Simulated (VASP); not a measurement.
# EuOs (Fm-3m) in VASP: single point with PBE

Aim: the single point of EuOs with PBE.

Program: VASP 6.6.1. These are calculated values, not measurements. Logs are shortened: lines on timing, memory, paths and dates and some standing lists are left out, and cuts for length are marked.

### 1 The cell of the first run

It takes space group Fm-3m (No. 225, cubic). Conventional cell: a = 5.665 Å, b = 5.665 Å, c = 5.665 Å, α = 90.00°, β = 90.00°, γ = 90.00°. Eu (site symmetry m-3m) has 6 Os at 2.83 Å within 3.7 Å. Within 3.7 Å of Os (site symmetry m-3m) lie 6 Eu at 2.83 Å.

### 2 Single point, PBE

POSCAR

```
EuOs
1.0
    0.0000000000      2.8326724700      2.8326724700
    2.8326724700      0.0000000000      2.8326724700
    2.8326724700      2.8326724700      0.0000000000
Eu Os
1 1
Direct
    0.0000000000      0.0000000000      0.0000000000
    0.5000000000      0.5000000000      0.5000000000
```

INCAR.step1

```
SYSTEM = EuOs
PREC = Accurate
ENCUT = 520
EDIFF = 1E-6
ISMEAR = -1
SIGMA = 0.1329
LREAL = .FALSE.
LASPH = .TRUE.
NELM = 200
ALGO = Normal
ISIF = 2
LWAVE = .FALSE.
LCHARG = .TRUE.
LMAXMIX = 6
GGA = PE
NBANDS = 20
GGA_COMPAT = .FALSE.
NEDOS = 2001
LORBIT = 11
```

KPOINTS.step1

```
regular mesh
0
G
  7 7 7
  0 0 0
```

INCAR.step2

```
SYSTEM = EuOs
PREC = Accurate
ENCUT = 520
EDIFF = 1E-6
ISMEAR = -5
SIGMA = 0.1329
LREAL = .FALSE.
LASPH = .TRUE.
NELM = 200
ALGO = Normal
ISIF = 2
LWAVE = .FALSE.
LCHARG = .FALSE.
LMAXMIX = 6
GGA = PE
LORBIT = 11
NEDOS = 1001
ICHARG = 11
GGA_COMPAT = .FALSE.
```

KPOINTS.step2

```
regular mesh
0
G
  11 11 11
  0 0 0
```

Potentials or basis: VASP PAW PBE potentials, release 64 (Eu, Os).

Launch:

```sh
$ cat potpaw_PBE.64/Eu/POTCAR potpaw_PBE.64/Os/POTCAR > POTCAR
$ cp INCAR.step1 INCAR
$ cp KPOINTS.step1 KPOINTS
$ mpirun -np 1 vasp_std > vasp.out
$ cp INCAR.step2 INCAR
$ cp KPOINTS.step2 KPOINTS
$ mpirun -np 1 vasp_std > vasp.out
```

OUTCAR:

```text
SYSTEM = EuOs
   PREC = Accurate
   ENCUT = 520
   EDIFF = 1E-6
   ISMEAR = -5
   LREAL = .FALSE.
   LASPH = .TRUE.
   NELM = 200
   ISIF = 2
   GGA = PE
   LORBIT = 11
   ICHARG = 11

 ion  position               nearest neighbor table
   1  0.000  0.000  0.000-   2 2.83   2 2.83   2 2.83   2 2.83   2 2.83   2 2.83
   2  0.500  0.500  0.500-   1 2.83   1 2.83   1 2.83   1 2.83   1 2.83   1 2.83

  LATTYP: Found a face centered cubic cell.
 ALAT       =     5.6653449400

  Lattice vectors:

 A1 = (   0.0000000000,   2.8326724700,   2.8326724700)
 A2 = (   2.8326724700,   0.0000000000,   2.8326724700)
 A3 = (   2.8326724700,   2.8326724700,   0.0000000000)

Analysis of symmetry for initial positions (statically):
=====================================================================
 Subroutine PRICEL returns:
 Original cell was already a primitive cell.

 Routine SETGRP: Setting up the symmetry group for a
 face centered cubic supercell.

 Subroutine GETGRP returns: Found 48 space group operations
 (whereof 48 operations were pure point group operations)
 out of a pool of 48 trial point group operations.

The static configuration has the point symmetry O_h .

Analysis of symmetry for dynamics (positions and initial velocities):
=====================================================================
 Subroutine PRICEL returns:
 Original cell was already a primitive cell.

 Routine SETGRP: Setting up the symmetry group for a
 face centered cubic supercell.

 Subroutine GETGRP returns: Found 48 space group operations
 (whereof 48 operations were pure point group operations)
 out of a pool of 48 trial point group operations.

The dynamic configuration has the point symmetry O_h .

 Subroutine INISYM returns: Found 48 space group operations
 (whereof 48 operations are pure point group operations),
 and found     1 'primitive' translations

----------------------------------------------------------------------------------------

                                     Primitive cell

  volume of cell :      45.4589

  direct lattice vectors                    reciprocal lattice vectors
     0.000000000  2.832672470  2.832672470    -0.176511759  0.176511759  0.176511759
     2.832672470  0.000000000  2.832672470     0.176511759 -0.176511759  0.176511759
     2.832672470  2.832672470  0.000000000     0.176511759  0.176511759 -0.176511759

  length of vectors
     4.006003825  4.006003825  4.006003825     0.305727335  0.305727335  0.305727335

  position of ions in fractional coordinates (direct lattice)
     0.000000000  0.000000000  0.000000000
     0.500000000  0.500000000  0.500000000

  ion indices of the primitive-cell ions
   primitive index   ion index
                 1           1
                 2           2

----------------------------------------------------------------------------------------

 KPOINTS: regular mesh

Automatic generation of k-mesh.
 Grid dimensions read from file:
 generate k-points for:   11   11   11

 Generating k-lattice:

  Cartesian coordinates                     Fractional coordinates (reciprocal lattice)
    -0.016046524  0.016046524  0.016046524     0.090909091  0.000000000  0.000000000
     0.016046524 -0.016046524  0.016046524     0.000000000  0.090909091  0.000000000
     0.016046524  0.016046524 -0.016046524     0.000000000  0.000000000  0.090909091

  Length of vectors
     0.027793394  0.027793394  0.027793394

  Shift w.r.t. Gamma in fractional coordinates (k-lattice)
     0.000000000  0.000000000  0.000000000

 TETIRR: Found    201 inequivalent tetrahedra from     7986

 Subroutine IBZKPT returns following result:
 ===========================================

 Found     56 irreducible k-points:

 Following reciprocal coordinates:
            Coordinates               Weight
  0.000000  0.000000  0.000000      1.000000
  0.090909  0.000000  0.000000      8.000000
  0.181818  0.000000  0.000000      8.000000
  0.272727  0.000000  0.000000      8.000000
  0.363636  0.000000  0.000000      8.000000
  0.454545  0.000000  0.000000      8.000000
[... 16 lines left out ...]
 -0.272727  0.181818  0.000000     24.000000
 -0.181818  0.181818  0.000000     12.000000
 [... further k-points ...]
   k-points           NKPTS =     56   k-points in BZ     NKDIM =     56   number of bands    NBANDS=     16
   number of dos      NEDOS =   1001   number of ions     NIONS =      2
   total plane-waves  NPLWV =  27000
   dimension x,y,z NGX =    30 NGY =   30 NGZ =   30
   dimension x,y,z NGXF=    60 NGYF=   60 NGZF=   60
   ions per type =               1   1
   NGX,Y,Z   is equivalent  to a cutoff of  12.45, 12.45, 12.45 a.u.
   NGXF,Y,Z  is equivalent  to a cutoff of  24.90, 24.90, 24.90 a.u.
 SYSTEM =  EuOs
   PREC   = accura    normal or accurate (medium, high low for compatibility)
   ISTART =      0    job   : 0-new  1-cont  2-samecut
   ICHARG =     11    charge: 1-file 2-atom 10-const
   ISPIN  =      1    spin polarized calculation?
   LNONCOLLINEAR =      F non collinear calculations
   LSORBIT =      F    spin-orbit coupling
   LASPH  =      T    aspherical Exc in radial PAW
   ENCUT  =  520.0 eV  38.22 Ry    6.18 a.u.   7.45  7.45  7.45*2*pi/ulx,y,z
   NELM   =    200;   NELMIN=  2; NELMDL=  0     # of ELM steps
   EDIFF  = 0.1E-05   stopping-criterion for ELM
   LREAL  =      F    real-space projection
   EDIFFG = 0.1E-04   stopping-criterion for IOM
   NSW    =      0    number of steps for IOM
   IBRION =     -1    ionic relax: 0-MD 1-quasi-New 2-CG
   NFREE  =      0    steps in history (QN), initial steepest desc. (CG)
   ISIF   =      2    stress and relaxation
   ISYM   =      2    0-nonsym 1-usesym 2-fastsym
   POTIM  = 0.5000    time-step for ionic-motion
   TEBEG  =    0.0;   TEEND  =   0.0 temperature during run
   PSTRESS=    0.0 pullay stress
   NELECT =      25.0000    total number of electrons
   NUPDOWN=      -1.0000    fix difference up-down
   EMIN   =  10.00;   EMAX   =-10.00  energy-range for DOS
   EFERMI =   0.00;   METHOD = LEGACY
   ISMEAR =    -5;   SIGMA  =   0.13  broadening in eV -4-tet -1-fermi 0-gaus
   EFERMI_NEDOS =   21; number of points for ismear=-14 and -15
   IALGO  =     38    algorithm
   IMIX   =      4    mixing-type and parameters
     AMIX     =   0.40;   BMIX     =  1.00
     AMIX_MAG =   1.60;   BMIX_MAG =  1.00
  volume/ion in A,a.u.               =      22.73       153.39
  Fermi-wavevector in a.u.,A,eV,Ry     =   1.341267  2.534627 24.476831  1.798996
  Thomas-Fermi vector in A             =   2.469514
   LORBIT       =     11    0 simple, 1 ext, 2 COOP (PROOUT), +10 PAW based schemes
   GGA     = PE    functional components
   LHFCALC =     F    Hartree Fock is set to
   AEXX    =    0.0000 exact exchange contribution
   IVDW    =     0    specifies the selected vdW correction
   LEPSILON=     F    determine dielectric tensor
   LRPA    =     F    only Hartree local field effects (RPA)
 non-spin polarized calculation
 Fermi weights with tetrahedron method with Bloechl corrections
  energy-cutoff  :      520.00
  volume of cell :       45.46
 maximum number of plane-waves:      1243
 NGX is ok and might be reduce to    30

 number of electron      25.0000004 magnetization

 Free energy of the ion-electron system (eV)
  ---------------------------------------------------
  ext. energy  EPLUGINS =         0.00000000
  ---------------------------------------------------
  free energy    TOTEN  =       -14.69451799 eV

  energy without entropy =      -14.69451799  energy(sigma->0) =      -14.69451799

 E-fermi :   3.8855     XC(G=0): -11.4423

 val. band max:        3.8881149593   @ k =   0.3636   0.0909   0.0000
 cond. band min:       3.8838478140   @ k =  -0.1818   0.1818   0.0000
 fundamental gap:     -0.0042671452
 Fermi energy:         3.8855426636

 k-point     1 :       0.0000    0.0000    0.0000
  band No.  band energies     occupation
      1     -36.3010      2.00000
      2     -14.9766      2.00000
      3     -14.9766      2.00000
      4     -14.9766      2.00000
      5      -1.4722      2.00000
      6       1.4210      2.00000
[... 8 lines left out ...]
     15       3.9330      0.00000
     16       3.9330      0.00000

 k-point     2 :       0.0909    0.0000    0.0000
  band No.  band energies     occupation
      1     -36.2984      2.00000
      2     -15.0164      2.00000
      3     -14.9876      2.00000
      4     -14.9876      2.00000
      5      -1.2753      2.00000
      6       1.5246      2.00000
[... 8 lines left out ...]
     15       3.9389      0.00000
     16       3.9457      0.00000

 k-point     3 :       0.1818    0.0000    0.0000
  band No.  band energies     occupation
      1     -36.2914      2.00000
      2     -15.1210      2.00000
      3     -15.0170      2.00000
      4     -15.0170      2.00000
      5      -0.7104      2.00000
      6       1.6721      2.00000
[... 8 lines left out ...]
     15       3.9349      0.00000
     16       3.9878      0.00000

 k-point     4 :       0.2727    0.0000    0.0000
  band No.  band energies     occupation
      1     -36.2821      2.00000
      2     -15.2534      2.00000
      3     -15.0550      2.00000
      4     -15.0550      2.00000
      5       0.1466      2.00000
      6       1.7518      2.00000
[... 8 lines left out ...]
     15       3.9367      0.00000
     16       4.0696      0.00000
[... 324 lines left out ...]
 k-point    22 :      -0.3636    0.1818    0.0000
  band No.  band energies     occupation
      1     -36.2684      2.00000
      2     -15.3749      2.00000
      3     -15.1451      2.00000
      4     -15.1172      2.00000
      5       1.5676      2.00000
      6       2.0243      2.00000
[... 8 lines left out ...]
     15       4.2290      0.00000
     16       4.5789      0.00000

 k-point    23 :      -0.2727    0.1818    0.0000
  band No.  band energies     occupation
      1     -36.2731      2.00000
      2     -15.3316      2.00000
      3     -15.1104      2.00000
      4     -15.1000      2.00000
      5       0.9154      2.00000
      6       1.7840      2.00000
[... 8 lines left out ...]
     15       4.1497      0.00000
     16       4.3614      0.00000

 k-point    24 :      -0.1818    0.1818    0.0000
  band No.  band energies     occupation
      1     -36.2800      2.00000
      2     -15.2620      2.00000
      3     -15.0715      2.00000
      4     -15.0666      2.00000
      5       0.2328      2.00000
      6       1.6359      2.00000
[... 8 lines left out ...]
     15       4.0749      0.00000
     16       4.0784      0.00000

 [... further k-points ...]

------------------------ aborting loop because EDIFF is reached ----------------------------------------

  FORCE on cell =-STRESS in cart. coord.  units (eV):
  Direction    XX          YY          ZZ          XY          YZ          ZX
  --------------------------------------------------------------------------------------
  -------------------------------------------------------------------------------------
  Total       -1.6754416     -1.6754416     -1.6754416      0.0000000      0.0000000      0.0000000
  in kB      -59.0501204    -59.0501204    -59.0501204      0.0000000      0.0000000      0.0000000
  external PRESSURE =     -59.0501204 kB  Pullay stress =       0.0000000 kB

 VOLUME and BASIS-vectors are now :
 -----------------------------------------------------------------------------
  energy-cutoff  :      520.00
  volume of cell :       45.46
      direct lattice vectors                 reciprocal lattice vectors
     0.000000000  2.832672470  2.832672470    -0.176511759  0.176511759  0.176511759
     2.832672470  0.000000000  2.832672470     0.176511759 -0.176511759  0.176511759
     2.832672470  2.832672470  0.000000000     0.176511759  0.176511759 -0.176511759

 POSITION                                       TOTAL-FORCE (eV/Angst)
 -----------------------------------------------------------------------------------
      0.00000      0.00000      0.00000         0.000000      0.000000     -0.000000
      2.83267      2.83267      2.83267         0.000000     -0.000000      0.000000
 -----------------------------------------------------------------------------------
    total drift:                               -0.000000      0.000000      0.000000

  FREE ENERGIE OF THE ION-ELECTRON SYSTEM (eV)
  ---------------------------------------------------
  free  energy   TOTEN  =       -14.6945179940 eV

  energy  without entropy=      -14.6945179940  energy(sigma->0) =      -14.69451799

 total charge

# of ion       s       p       d       f       tot
--------------------------------------------------
    1        2.079   5.624   0.742   6.304  14.749
    2        0.775   0.186   6.058   0.000   7.019
--------------------------------------------------
tot          2.854   5.810   6.800   6.304  21.768
```

It took 2.7 min on 1 thread of Intel Xeon 8481C, shared host; peak memory 0.21 GiB.

Results:

* Valence electrons inside the program's atomic spheres: Eu 14.75; Os 7.02

Levels at points of the mesh, in eV from the Fermi level:
```
           k point  band 10  band 11  band 12  band 13  band 14  band 15  band 16
(0.00, 0.00, 0.00)    -2.23    -0.16    -0.11    -0.11    -0.11     0.05     0.05
```

Caveat: spin-orbit coupling is left out, which moves the levels of the heavy elements; semilocal functionals describe open f shells poorly, which spoils levels, moments and volumes. Spin polarisation is off, so any magnetic state and its effect on volume and gap are missing.
